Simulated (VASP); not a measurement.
# Ho3N in VASP: single point with PBE

Aim: the single point of Ho3N with PBE.

Program: VASP 6.6.1. These are calculated values, not measurements. Logs are shortened: lines on timing, memory, paths and dates and some standing lists are left out, and cuts for length are marked.

## 1. The cell of the first run

The typed cell holds 4 atoms: a = 3.543 Å, b = 3.543 Å, c = 7.474 Å, α = 103.69°, β = 103.69°, γ = 90.06°.

The cell was generated, and may not be a known phase.

## 2. Single point, PBE

INCAR

```
SYSTEM = Ho3N
PREC = Accurate ; ENCUT = 600
EDIFF = 1E-6 ; ISMEAR = 0
SIGMA = 0.2 ; LREAL = .False.
LASPH = .True. ; NELM = 200
ALGO = Normal ; ISIF = 2
LWAVE = .False. ; LCHARG = .False.
GGA = PE ; NBANDS = 24
GGA_COMPAT = .False. ; LMAXMIX = 6
```

KPOINTS

```
regular mesh
0
Gamma
  6 6 4
  0 0 0
```

POSCAR

```
Ho3N
1.0
    2.5029955129     -2.5065646315     -0.0708537484
    2.5029955129      2.5065646315     -0.0708537484
   -2.3034851015      0.0000000000      7.1106950260
Ho N
3 1
Direct
    0.6644087779      0.6644087779      0.8288974788
    0.3355912221      0.3355912221      0.1711025212
    0.0000000000      0.0000000000      0.5000000000
    0.5000000000      0.5000000000      0.5000000000
```

Potentials or basis: VASP PAW PBE potentials, release 64 (Ho_3, N), 4f in core.

Launch:

```sh
cat potpaw_PBE.64/Ho_3/POTCAR potpaw_PBE.64/N/POTCAR > POTCAR
mpirun -np 1 vasp_std > vasp.out
```

OUTCAR:

```text
SYSTEM = Ho3N
   PREC = Accurate
   ENCUT = 600
   EDIFF = 1E-6
   ISMEAR = 0
   LREAL = .False.
   LASPH = .True.
   NELM = 200
   ISIF = 2
   GGA = PE

 ion  position               nearest neighbor table
   1  0.664  0.664  0.829-   4 2.32   3 3.41   3 3.41   3 3.41   3 3.41   2 3.48   2 3.48   2 3.48
                             2 3.48
   2  0.336  0.336  0.171-   4 2.32   3 3.41   3 3.41   3 3.41   3 3.41   1 3.48   1 3.48   1 3.48
                             1 3.48
   3  0.000  0.000  0.500-   4 2.50   4 2.50   4 2.51   4 2.51   2 3.41   1 3.41   2 3.41   1 3.41
                             2 3.41   1 3.41   2 3.41   1 3.41
   4  0.500  0.500  0.500-   1 2.32   2 2.32   3 2.50   3 2.50   3 2.51   3 2.51

  LATTYP: Found a base centered monoclinic cell.
 ALAT       =     5.0079963224
 B/A-ratio  =     1.0010249490
 C/A-ratio  =     1.4925114354
 COS(beta)  =    -0.3349751118

  Lattice vectors:

 A1 = (   2.5029955129,  -2.5065646315,  -0.0708537484)
 A2 = (   2.5029955129,   2.5065646315,  -0.0708537484)
 A3 = (  -2.3034851015,   0.0000000000,   7.1106950260)

Analysis of symmetry for initial positions (statically):
=====================================================================
 Subroutine PRICEL returns:
 Original cell was already a primitive cell.

 Routine SETGRP: Setting up the symmetry group for a
 base centered monoclinic supercell.

 Subroutine GETGRP returns: Found  4 space group operations
 (whereof  4 operations were pure point group operations)
 out of a pool of  4 trial point group operations.

The static configuration has the point symmetry C_2h.

Analysis of symmetry for dynamics (positions and initial velocities):
=====================================================================
 Subroutine PRICEL returns:
 Original cell was already a primitive cell.

 Routine SETGRP: Setting up the symmetry group for a
 base centered monoclinic supercell.

 Subroutine GETGRP returns: Found  4 space group operations
 (whereof  4 operations were pure point group operations)
 out of a pool of  4 trial point group operations.

The dynamic configuration has the point symmetry C_2h.

 Subroutine INISYM returns: Found  4 space group operations
 (whereof  4 operations are pure point group operations),
 and found     1 'primitive' translations

----------------------------------------------------------------------------------------

                                     Primitive cell

[... 94 lines left out ...]
   EDIFF  = 0.1E-05   stopping-criterion for ELM
   LREAL  =      F    real-space projection
   EDIFFG = 0.1E-04   stopping-criterion for IOM
   NSW    =      0    number of steps for IOM
   IBRION =     -1    ionic relax: 0-MD 1-quasi-New 2-CG
   NFREE  =      0    steps in history (QN), initial steepest desc. (CG)
   ISIF   =      2    stress and relaxation
   ISYM   =      2    0-nonsym 1-usesym 2-fastsym
   POTIM  = 0.5000    time-step for ionic-motion
   TEBEG  =    0.0;   TEEND  =   0.0 temperature during run
   PSTRESS=    0.0 pullay stress
   NELECT =      32.0000    total number of electrons
   NUPDOWN=      -1.0000    fix difference up-down
   EMIN   =  10.00;   EMAX   =-10.00  energy-range for DOS
   EFERMI =   0.00;   METHOD = LEGACY
   ISMEAR =     0;   SIGMA  =   0.20  broadening in eV -4-tet -1-fermi 0-gaus
   EFERMI_NEDOS =   21; number of points for ismear=-14 and -15
   IALGO  =     38    algorithm
   IMIX   =      4    mixing-type and parameters
     AMIX     =   0.40;   BMIX     =  1.00
     AMIX_MAG =   1.60;   BMIX_MAG =  1.00
  volume/ion in A,a.u.               =      22.10       149.15
  Fermi-wavevector in a.u.,A,eV,Ry     =   1.166715  2.204772 18.520576  1.361224
  Thomas-Fermi vector in A             =   2.303225
   LORBIT       =      0    0 simple, 1 ext, 2 COOP (PROOUT), +10 PAW based schemes
   GGA     = PE    functional components
   LHFCALC =     F    Hartree Fock is set to
   AEXX    =    0.0000 exact exchange contribution
   IVDW    =     0    specifies the selected vdW correction
   LEPSILON=     F    determine dielectric tensor
   LRPA    =     F    only Hartree local field effects (RPA)
 non-spin polarized calculation
 Gauss-broadening in eV      SIGMA  =   0.20
  energy-cutoff  :      600.00
  volume of cell :       88.41
 maximum number of plane-waves:      2970
   NGX = 15   NGY = 15   NGZ = 29

 number of electron      32.0000001 magnetization

 Free energy of the ion-electron system (eV)
  ---------------------------------------------------
  ext. energy  EPLUGINS =         0.00000000
  ---------------------------------------------------
  free energy    TOTEN  =       -24.95850297 eV

  energy without entropy =      -24.89620178  energy(sigma->0) =      -24.92735238

 E-fermi :   3.8825     XC(G=0): -10.5345

 val. band max:        3.8418049244   @ k =   0.3333   0.1667   0.0000
 cond. band min:       3.8961852809   @ k =  -0.3333   0.1667   0.2500
 fundamental gap:      0.0543803565
 Fermi energy:         3.8824646353

 k-point     1 :       0.0000    0.0000    0.0000
  band No.  band energies     occupation
      1     -20.1257      2.00000
      2     -20.0394      2.00000
      3     -19.7641      2.00000
      4     -19.7634      2.00000
      5     -19.7023      2.00000
      6     -19.7014      2.00000
[... 637 lines left out ...]
     23       7.3845      0.00000
     24       7.8541      0.00000

 [... further k-points ...]

------------------------ aborting loop because EDIFF is reached ----------------------------------------

  FORCE on cell =-STRESS in cart. coord.  units (eV):
  Direction    XX          YY          ZZ          XY          YZ          ZX
  --------------------------------------------------------------------------------------
  -------------------------------------------------------------------------------------
  Total        0.3748873      0.3305461      0.6459403      0.0000000      0.0000000     -0.0059439
  in kB        6.7940878      5.9904915     11.7063872      0.0000000      0.0000000     -0.1077207
  external PRESSURE =       8.1636555 kB  Pullay stress =       0.0000000 kB

 VOLUME and BASIS-vectors are now :
 -----------------------------------------------------------------------------
  energy-cutoff  :      600.00
  volume of cell :       88.41
      direct lattice vectors                 reciprocal lattice vectors
     2.502995513 -2.506564631 -0.070853748     0.201609433 -0.199476205  0.065310680
     2.502995513  2.506564631 -0.070853748     0.201609433  0.199476205  0.065310680
    -2.303485102  0.000000000  7.110695026     0.004017831  0.000000000  0.141934791

 POSITION                                       TOTAL-FORCE (eV/Angst)
 -----------------------------------------------------------------------------------
      1.41667      0.00000      5.79989        -0.000337      0.000000      0.028034
      1.28583      0.00000      1.16910         0.000337      0.000000     -0.028034
     -1.15174      0.00000      3.55535        -0.000000      0.000000      0.000000
      1.35125      0.00000      3.48449        -0.000000      0.000000      0.000000
 -----------------------------------------------------------------------------------
    total drift:                               -0.000000      0.000000      0.000000

  FREE ENERGIE OF THE ION-ELECTRON SYSTEM (eV)
  ---------------------------------------------------
  free  energy   TOTEN  =       -24.9585029731 eV

  energy  without entropy=      -24.8962017841  energy(sigma->0) =      -24.92735238
```

It took 73 s on 1 thread of AMD EPYC 9R45 (Zen 5), shared host; peak memory 0.24 GiB.

Results:

```
Free energy            : -24.9585 eV
Pressure               : 0.8 GPa
Largest force          : 0.028 eV/Å
Band gap on the k mesh : zero (bands 16 and 17 overlap by 1.06 eV)
```

Forces in eV/Å, atoms in the order of the input:
```
Ho   0.000  0.000  0.028
Ho   0.000  0.000 -0.028
Ho   0.000  0.000  0.000
N    0.000  0.000  0.000
```

Caveat: spin-orbit coupling is left out, which moves the levels of the heavy elements; the 4f electrons are frozen in the core, so they carry no moment and show no levels; the run has no spin polarisation.

The gap in the log of VASP goes by the Fermi energy; the results here count the filled bands.